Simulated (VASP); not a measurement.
# TaN (Cm) in VASP: single point with PBEsol

Aim: the single point of TaN with PBEsol.

All numbers are computed with VASP 6.6.1; they aren't measurements. Logs are shortened: lines on timing, memory, paths and dates and some standing lists are left out, and cuts for length are marked.

## 1. The cell of the first run

Symmetry: Cm, No. 8, monoclinic system. The conventional cell has a = 4.358 Å, b = 4.358 Å, c = 3.082 Å, α = 90.00°, β = 135.00°, γ = 90.00°. Ta (site symmetry m) has 4 N at 1.74 to 2.24 Å within 2.3 Å. N (site symmetry m) has 4 Ta at 1.74 to 2.24 Å within 2.3 Å.

## 2. Single point, PBEsol (atom 2 (N) moved by (-0.450, -0.225) A along y and z)

Contents of INCAR:

```
SYSTEM = TaN
  PREC = Accurate
  ENCUT = 600
  EDIFF = 1E-6
  ISMEAR = 0
  SIGMA = 0.15
  LREAL = .False.
  LASPH = .True.
  NELM = 120
  ALGO = Normal
  ISIF = 2
  LWAVE = .False.
  LCHARG = .False.
  GGA = PS
  NBANDS = 15
  GGA_COMPAT = .False.
```

Contents of KPOINTS:

```
Automatic mesh
0
Gamma
  18 18 18
  0 0 0
```

Contents of POSCAR:

```
TaN
1.0
    0.0000000000      2.1790000000      2.1790000000
    2.1790000000      0.0000000000      2.1790000000
    2.1790000000      2.1790000000      0.0000000000
Ta N
1 1
Direct
    0.5000000000      0.5000000000      0.5000000000
   -0.1548875631      0.0516291877     -0.0516291877
```

Potentials or basis: VASP PAW PBE potentials, release 64 (Ta_pv, N).

The run is started by

```sh
$ cat potpaw_PBE.64/Ta_pv/POTCAR potpaw_PBE.64/N/POTCAR > POTCAR
$ mpirun -np 1 vasp_std > vasp.out
```

OUTCAR:

```text
SYSTEM = TaN
   PREC = Accurate
   ENCUT = 600
   EDIFF = 1E-6
   ISMEAR = 0
   LREAL = .False.
   LASPH = .True.
   NELM = 120
   ISIF = 2
   GGA = PS

 ion  position               nearest neighbor table
   1  0.500  0.500  0.500-   2 1.74   2 2.01   2 2.24   2 2.24   2 2.45   2 2.64
   2  0.845  0.052  0.948-   1 1.74   1 2.01   1 2.24   1 2.24   1 2.45   1 2.64

  LATTYP: Found a face centered cubic cell.
 ALAT       =     4.3580000000

  Lattice vectors:

 A1 = (   0.0000000000,   2.1790000000,   2.1790000000)
 A2 = (   2.1790000000,   0.0000000000,   2.1790000000)
 A3 = (   2.1790000000,   2.1790000000,   0.0000000000)

Analysis of symmetry for initial positions (statically):
=====================================================================
 Subroutine PRICEL returns:
 Original cell was already a primitive cell.

 Routine SETGRP: Setting up the symmetry group for a
 face centered cubic supercell.

 Subroutine GETGRP returns: Found  2 space group operations
 (whereof  2 operations were pure point group operations)
 out of a pool of 48 trial point group operations.

The static configuration has the point symmetry C_1h.

Analysis of symmetry for dynamics (positions and initial velocities):
=====================================================================
 Subroutine PRICEL returns:
 Original cell was already a primitive cell.

 Routine SETGRP: Setting up the symmetry group for a
 face centered cubic supercell.

 Subroutine GETGRP returns: Found  2 space group operations
 (whereof  2 operations were pure point group operations)
 out of a pool of 48 trial point group operations.

The dynamic configuration has the point symmetry C_1h.

 Subroutine INISYM returns: Found  2 space group operations
 (whereof  2 operations are pure point group operations),
 and found     1 'primitive' translations

----------------------------------------------------------------------------------------

                                     Primitive cell

  volume of cell :      20.6920

  direct lattice vectors                    reciprocal lattice vectors
     0.000000000  2.179000000  2.179000000    -0.229463056  0.229463056  0.229463056
     2.179000000  0.000000000  2.179000000     0.229463056 -0.229463056  0.229463056
     2.179000000  2.179000000  0.000000000     0.229463056  0.229463056 -0.229463056

  length of vectors
     3.081571352  3.081571352  3.081571352     0.397441672  0.397441672  0.397441672

  position of ions in fractional coordinates (direct lattice)
     0.500000000  0.500000000  0.500000000
     0.845112437  0.051629188  0.948370812

  ion indices of the primitive-cell ions
   primitive index   ion index
                 1           1
                 2           2

----------------------------------------------------------------------------------------

 KPOINTS: Automatic mesh

Automatic generation of k-mesh.
 Grid dimensions read from file:
 generate k-points for:   18   18   18

 Generating k-lattice:

  Cartesian coordinates                     Fractional coordinates (reciprocal lattice)
    -0.012747948  0.012747948  0.012747948     0.055555556  0.000000000  0.000000000
     0.012747948 -0.012747948  0.012747948     0.000000000  0.055555556  0.000000000
     0.012747948  0.012747948 -0.012747948     0.000000000  0.000000000  0.055555556

  Length of vectors
     0.022080093  0.022080093  0.022080093

  Shift w.r.t. Gamma in fractional coordinates (k-lattice)
     0.000000000  0.000000000  0.000000000

 Subroutine IBZKPT returns following result:
 ===========================================

 Found   1550 irreducible k-points:

 Following reciprocal coordinates:
            Coordinates               Weight
  0.000000  0.000000  0.000000      1.000000
  0.055556  0.000000  0.000000      4.000000
  0.000000  0.055556  0.000000      4.000000
  0.111111  0.000000  0.000000      4.000000
  0.000000  0.111111  0.000000      4.000000
  0.166667  0.000000  0.000000      4.000000
[... 16 lines left out ...]
  0.111111  0.055556  0.000000      4.000000
  0.000000  0.111111  0.055556      4.000000
 [... further k-points ...]
   k-points           NKPTS =   1550   k-points in BZ     NKDIM =   1550   number of bands    NBANDS=     15
   number of dos      NEDOS =    301   number of ions     NIONS =      2
   total plane-waves  NPLWV =  21952
   dimension x,y,z NGX =    28 NGY =   28 NGZ =   28
   dimension x,y,z NGXF=    56 NGYF=   56 NGZF=   56
   ions per type =               1   1
   NGX,Y,Z   is equivalent  to a cutoff of  15.11, 15.11, 15.11 a.u.
   NGXF,Y,Z  is equivalent  to a cutoff of  30.21, 30.21, 30.21 a.u.
 SYSTEM =  TaN
   PREC   = accura    normal or accurate (medium, high low for compatibility)
   ISTART =      0    job   : 0-new  1-cont  2-samecut
   ICHARG =      2    charge: 1-file 2-atom 10-const
   ISPIN  =      1    spin polarized calculation?
   LNONCOLLINEAR =      F non collinear calculations
   LSORBIT =      F    spin-orbit coupling
   LASPH  =      T    aspherical Exc in radial PAW
   ENCUT  =  600.0 eV  44.10 Ry    6.64 a.u.   6.15  6.15  6.15*2*pi/ulx,y,z
   NELM   =    120;   NELMIN=  2; NELMDL= -5     # of ELM steps
   EDIFF  = 0.1E-05   stopping-criterion for ELM
   LREAL  =      F    real-space projection
   EDIFFG = 0.1E-04   stopping-criterion for IOM
   NSW    =      0    number of steps for IOM
   IBRION =     -1    ionic relax: 0-MD 1-quasi-New 2-CG
   NFREE  =      0    steps in history (QN), initial steepest desc. (CG)
   ISIF   =      2    stress and relaxation
   ISYM   =      2    0-nonsym 1-usesym 2-fastsym
   POTIM  = 0.5000    time-step for ionic-motion
   TEBEG  =    0.0;   TEEND  =   0.0 temperature during run
   PSTRESS=    0.0 pullay stress
   NELECT =      16.0000    total number of electrons
   NUPDOWN=      -1.0000    fix difference up-down
   EMIN   =  10.00;   EMAX   =-10.00  energy-range for DOS
   EFERMI =   0.00;   METHOD = LEGACY
   ISMEAR =     0;   SIGMA  =   0.15  broadening in eV -4-tet -1-fermi 0-gaus
   EFERMI_NEDOS =   21; number of points for ismear=-14 and -15
   IALGO  =     38    algorithm
   IMIX   =      4    mixing-type and parameters
     AMIX     =   0.40;   BMIX     =  1.00
     AMIX_MAG =   1.60;   BMIX_MAG =  1.00
  volume/ion in A,a.u.               =      10.35        69.82
  Fermi-wavevector in a.u.,A,eV,Ry     =   1.502615  2.839530 30.719922  2.257851
  Thomas-Fermi vector in A             =   2.613832
   LORBIT       =      0    0 simple, 1 ext, 2 COOP (PROOUT), +10 PAW based schemes
   GGA     = PS    functional components
   LHFCALC =     F    Hartree Fock is set to
   AEXX    =    0.0000 exact exchange contribution
   IVDW    =     0    specifies the selected vdW correction
   LEPSILON=     F    determine dielectric tensor
   LRPA    =     F    only Hartree local field effects (RPA)
 non-spin polarized calculation
 Gauss-broadening in eV      SIGMA  =   0.15
  energy-cutoff  :      600.00
  volume of cell :       20.69
 maximum number of plane-waves:       702
 NGX is ok and might be reduce to    28

 number of electron      16.0000001 magnetization

 Free energy of the ion-electron system (eV)
  ---------------------------------------------------
  ext. energy  EPLUGINS =         0.00000000
  ---------------------------------------------------
  free energy    TOTEN  =       -21.48102343 eV

  energy without entropy =      -21.47116807  energy(sigma->0) =      -21.47609575

 E-fermi :   9.3835     XC(G=0): -13.6333

 val. band max:        9.3812463039   @ k =   0.4444   0.1667  -0.3889
 cond. band min:       9.3874602589   @ k =   0.1111   0.0556   0.2222
 fundamental gap:      0.0062139550
 Fermi energy:         9.3834503201

 k-point     1 :       0.0000    0.0000    0.0000
  band No.  band energies     occupation
      1     -26.1025      2.00000
      2     -25.6638      2.00000
      3     -25.5930      2.00000
      4      -9.3657      2.00000
      5       2.7388      2.00000
      6       3.2235      2.00000
      7       3.3596      2.00000
      8       7.5926      2.00000
      9       9.4396      0.59683
     10      10.6027      0.00000
     11      10.7884      0.00000
     12      12.2712      0.00000
     13      14.2509      0.00000
     14      18.5232      0.00000
     15      22.5623      0.00000

 k-point     2 :       0.0556    0.0000    0.0000
  band No.  band energies     occupation
      1     -26.1144      2.00000
      2     -25.6795      2.00000
      3     -25.6040      2.00000
      4      -9.2932      2.00000
      5       2.5704      2.00000
      6       3.1758      2.00000
      7       3.3843      2.00000
      8       7.6403      2.00000
      9       9.3402      1.31651
     10      10.2295      0.00000
     11      11.2076      0.00000
     12      12.5644      0.00000
     13      14.4559      0.00000
     14      18.7925      0.00000
     15      22.5622      0.00000

 k-point     3 :       0.0000    0.0556    0.0000
  band No.  band energies     occupation
      1     -26.1220      2.00000
      2     -25.6762      2.00000
      3     -25.6042      2.00000
      4      -9.2803      2.00000
      5       2.5841      2.00000
      6       3.1987      2.00000
      7       3.4281      2.00000
      8       7.5709      2.00000
      9       9.2487      1.79618
     10      10.2838      0.00000
     11      11.2340      0.00000
     12      12.4303      0.00000
     13      14.5827      0.00000
     14      18.7582      0.00000
     15      22.5621      0.00000
[... 343 lines left out ...]
 k-point    23 :       0.1111    0.0556    0.0000
  band No.  band energies     occupation
      1     -26.1353      2.00000
      2     -25.7446      2.00000
      3     -25.6181      2.00000
      4      -9.1079      2.00000
      5       2.2492      2.00000
      6       3.0072      2.00000
      7       3.4224      2.00000
      8       7.7829      2.00000
      9       9.0699      1.99688
     10      10.1921      0.00000
     11      11.3631      0.00000
     12      13.2530      0.00000
     13      15.0205      0.00000
     14      19.4322      0.00000
     15      22.5618      0.00000

 k-point    24 :       0.0000    0.1111    0.0556
  band No.  band energies     occupation
      1     -26.1473      2.00000
      2     -25.7083      2.00000
      3     -25.6477      2.00000
      4      -9.0994      2.00000
      5       2.1374      2.00000
      6       3.1079      2.00000
      7       3.6563      2.00000
      8       7.7320      2.00000
      9       8.8383      2.00000
     10       9.8472      0.00001
     11      11.8057      0.00000
     12      13.1503      0.00000
     13      15.0189      0.00000
     14      19.4318      0.00000
     15      22.5617      0.00000

 [... further k-points ...]

------------------------ aborting loop because EDIFF is reached ----------------------------------------

  FORCE on cell =-STRESS in cart. coord.  units (eV):
  Direction    XX          YY          ZZ          XY          YZ          ZX
  --------------------------------------------------------------------------------------
  -------------------------------------------------------------------------------------
  Total        0.9734307     16.4534536      3.7903941      0.0000000     -2.6795166      0.0000000
  in kB       75.3726745   1273.9898444    293.4899713      0.0000000   -207.4747938      0.0000000
  external PRESSURE =     547.6174967 kB  Pullay stress =       0.0000000 kB

 VOLUME and BASIS-vectors are now :
 -----------------------------------------------------------------------------
  energy-cutoff  :      600.00
  volume of cell :       20.69
      direct lattice vectors                 reciprocal lattice vectors
     0.000000000  2.179000000  2.179000000    -0.229463056  0.229463056  0.229463056
     2.179000000  0.000000000  2.179000000     0.229463056 -0.229463056  0.229463056
     2.179000000  2.179000000  0.000000000     0.229463056  0.229463056 -0.229463056

 POSITION                                       TOTAL-FORCE (eV/Angst)
 -----------------------------------------------------------------------------------
      2.17900      2.17900      2.17900         0.000000     -9.083121     -1.749636
      2.17900      3.90800      1.95400         0.000000      9.083121      1.749636
 -----------------------------------------------------------------------------------
    total drift:                               -0.000000      0.001104      0.000182

  FREE ENERGIE OF THE ION-ELECTRON SYSTEM (eV)
  ---------------------------------------------------
  free  energy   TOTEN  =       -21.4810234288 eV

  energy  without entropy=      -21.4711680687  energy(sigma->0) =      -21.47609575
```

Wall time 8.2 min (1 thread of Oxide Virtual Turin-like, shared host); peak memory 0.64 GiB.

Results:

* Free energy: -21.4810 eV
* Pressure: 54.8 GPa
* Largest force: 9.250 eV/Å
* Band gap on the k mesh: zero (bands 8 and 9 overlap by 2.94 eV)

Forces on the atoms (eV/Å):
```
Ta   0.000 -9.083 -1.750
N    0.000  9.083  1.750
```

Stress tensor (GPa, compression positive):
```
  7.54   0.00   0.00
  0.00 127.40 -20.75
  0.00 -20.75  29.35
```

Levels at points of the mesh, in eV from the Fermi level:
```csv
k point,band 6,band 7,band 8,band 9,band 10,band 11
"(0.00, 0.00, 0.00)",-6.16,-6.02,-1.79,0.06,1.22,1.40
"(0.50, 0.00, 0.00)",-7.87,-7.46,0.94,2.04,3.04,4.89
"(0.00, 0.50, 0.00)",-7.21,-6.34,0.41,0.81,2.92,3.60
"(0.50, 0.50, 0.00)",-6.53,-5.10,-0.79,3.40,3.82,4.18
"(0.00, 0.50, 0.50)",-6.61,-5.38,-0.01,3.18,3.95,4.19
"(0.50, 0.00, 0.50)",-5.91,-4.78,-3.03,1.62,3.05,3.99
```

Caveat: the cell differs from its parent crystal (atom 2 (N) moved by (-0.450, -0.225) A along y and z); the stress differs along the axes, from 8 to 127 GPa; the PAW data sets were made with another functional, which shifts forces and pressure a little; spin-orbit coupling is left out, which moves the levels of the heavy elements.
